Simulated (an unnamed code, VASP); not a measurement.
**SiC12: VASP beside the unnamed code**

```
C Si
1.0
     4.93116    0.00000    0.00000
    -1.23279    3.39478    0.00000
     0.00000    0.00000   22.33593
C Si
12 1
Direct
  0.25000 0.00000 0.17908
  0.75000 0.00000 0.17908
  0.00000 0.00000 0.21092
  0.50000 0.00000 0.21092
  0.00000 0.00000 0.27463
  0.50000 0.00000 0.27463
  0.25000 0.00000 0.30570
  0.75000 0.00000 0.30570
  0.25000 0.00000 0.37238
  0.75000 0.00000 0.37238
  0.00000 0.00000 0.40007
  0.50000 0.00000 0.40007
  0.08333 0.00000 0.51200
```

Alike in both runs: task single point; functional PBE; dispersion D3(BJ); k mesh 6 × 8 × 1; occupations gaussian, width 0.05 eV; collinear spin.

|  | VASP | unnamed code |
| --- | --- | --- |
| version | VASP 6.6.1 | unnamed code |
| potentials or method | VASP PAW PBE potentials, release 64 (C, Si) | scalar-relativistic, plane waves, PAW |
| plane-wave cutoff (eV) | 520 | 420 |
| valence electrons in the cell | 52 | 52 |

```csv
,VASP,unnamed code,unnamed code less VASP
gap on the k mesh at the Fermi level (eV),none,none,-
rms of the force components (eV/Å),1.314,1.405,+0.0908
net moment per atom (μB),0.06,0.01,-0.053
size of the moment on the site where the two differ most (μB),0.02,0.28,+0.252
```

Site moments also hang on the region over which each program counts them. Atom by atom the forces differ by 0.244 eV/Å (rms over components). A gap of «none» marks a metal or a gap that the smearing closes. The unnamed code's warnings: seeded moment not kept.

Cost of the runs:

|  | VASP | unnamed code |
| --- | --- | --- |
| wall time | not given | 66 s |
| run on | 4 cores (one MPI rank each) | 2 threads |
| processor | virtual AMD Turin | Intel Xeon Platinum 8488C (Sapphire Rapids) |
| launch command | `mpirun -np 4 vasp_std > vasp.out` | `dft run input.yaml --threads 2 --pin off --max-ram 6144MiB --backend cpu --events-out ev --progress --plain --runs-dir out` |

Each run was timed once on a shared host, so it is rough. A run may also have computed things that aren't shown. The unnamed code was a development build. These times show the scale of the cost.
